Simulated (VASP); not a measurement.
Write the native input for VASP 6.6.1 that does the following.

```
Task                   : single point
Functional             : PBEsol
Potentials or basis    : VASP PAW PBE potentials, release 64 (Se, W_sv, Te)
Cutoff                 : 400 eV
k mesh                 : 12 × 12 × 1
Occupations            : gaussian, width 0.04 eV
Spin                   : no spin polarisation
Dipole correction      : yes
Further INCAR settings : ALGO = Normal; EDIFF = 1e-06; NBANDS = 35; NELMDL = -8
```

The structure of TeW2Se3 (an interface model) lies in POSCAR:

```
TeW2Se3
1.0
    3.3033090957      0.0000000000      0.0000000000
   -1.6516545479      2.8607495934      0.0000000000
    0.0000000000      0.0000000000     25.0400000000
Se W Te
3 2 1
Direct
    0.6666666667      0.3333333333      0.3047035047
    0.6666666667      0.3333333333      0.4370441963
    0.0000000000      0.0000000000      0.5567516820
    0.3333333333      0.6666666667      0.3709270971
    0.3333333333      0.6666666667      0.6223813095
    0.0000000000      0.0000000000      0.6982081848
```

The input as run:

INCAR

```
ALGO = Normal ; DIPOL = 0.5 0.5 0.498
EDIFF = 1E-6 ; ENCUT = 400
GGA = PS ; GGA_COMPAT = F
IDIPOL = 3 ; ISIF = 2
ISMEAR = 0 ; LASPH = T
LCHARG = F ; LDIPOL = T
LREAL = F ; LWAVE = F
NBANDS = 35 ; NELM = 120
NELMDL = -8 ; PREC = Accurate
SIGMA = 0.04
```

KPOINTS

```
k-points
0
Gamma
  12 12 1
```

Potentials or basis: VASP PAW PBE potentials, release 64 (Se, W_sv, Te).

Run with:

```console
$ cat potpaw_PBE.64/Se/POTCAR potpaw_PBE.64/W_sv/POTCAR potpaw_PBE.64/Te/POTCAR > POTCAR
$ mpirun -np 1 vasp_std > vasp.out
```

Results of the run:

```yaml
Largest_force: 0.117 eV/Å
Band_gap_on_the_k_mesh: 0.96 eV (least direct gap 1.54 eV)
```

Caveat: the PAW data sets were made with another functional, which shifts forces and pressure a little; spin-orbit coupling is left out, which moves the levels of the heavy elements.

It took 3.2 min on 1 thread of Intel(R) Xeon(R) Processor (Emerald Rapids) (shared host), peak memory 0.35 GiB.
